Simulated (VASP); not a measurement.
Wanted: the native input for a VASP 6.6.1 run.

```
Task                   : single point
Functional             : PBE
Potentials or basis    : VASP PAW PBE potentials, release 64 (O, La)
Cutoff                 : 520 eV
k mesh                 : 12 × 12 × 1
Occupations            : gaussian, width 0.05 eV
Spin                   : no spin polarisation
Dipole correction      : yes
Further INCAR settings : ALGO = Normal; EDIFF = 1e-06; NBANDS = 25; NELMDL = -8
```

The structure of LaO lies in POSCAR:

```
LaO
1.0
    3.9524619128      0.0000000000      0.0000000000
   -1.9762309564      3.4229324240      0.0000000000
    0.0000000000      0.0000000000     19.3104678207
O La
2 2
Direct
    0.3333333333      0.6666666667      0.3162946283
    0.0000000000      0.0000000000      0.4273859407
    0.6666666667      0.3333333333      0.3479869525
    0.3333333333      0.6666666667      0.5084356597
```

One way to write it, as run:

INCAR

```
PREC     = Accurate       # precision mode
ENCUT    = 520            # plane-wave cutoff, eV
EDIFF    = 1E-6           # SCF threshold, eV
ISMEAR   = 0              # smearing method
SIGMA    = 0.05           # smearing width, eV
LREAL    = F              # projectors in reciprocal space
LASPH    = T              # aspherical terms in the spheres
NELM     = 200            # most SCF steps
ALGO     = Normal         # electronic algorithm
ISIF     = 2              # what is computed and relaxed
LWAVE    = F              # write WAVECAR
LCHARG   = T              # write CHGCAR
LDIPOL   = T            
IDIPOL   = 3            
DIPOL    = 0.5 0.5 0.400
GGA      = PE             # functional
LELF     = T              # ELF
LVHAR    = T            
LVACPOTAV= T            
NBANDS   = 25             # bands
GGA_COMPAT= F            
LMAXMIX  = 6              # l up to which the mixer works
NELMDL   = -8
```

KPOINTS

```
Automatic mesh
0
Gamma
  12 12 1
```

Potentials or basis: VASP PAW PBE potentials, release 64 (O, La).

Run with:

```console
$ cat potpaw_PBE.64/O/POTCAR potpaw_PBE.64/La/POTCAR > POTCAR
$ mpirun -np 1 vasp_std > vasp.out
```

Results of the run:

```json
{
  "Largest force": "0.612 eV/Å",
  "Band gap on the k mesh": "zero (bands 17 and 18 overlap by 0.27 eV)"
}
```

Caveat: spin-orbit coupling is left out, which moves the levels of the heavy elements.

Run time: 11 min on 1 thread of Intel Xeon 8481C, with other jobs on the host, peak memory 0.42 GiB.
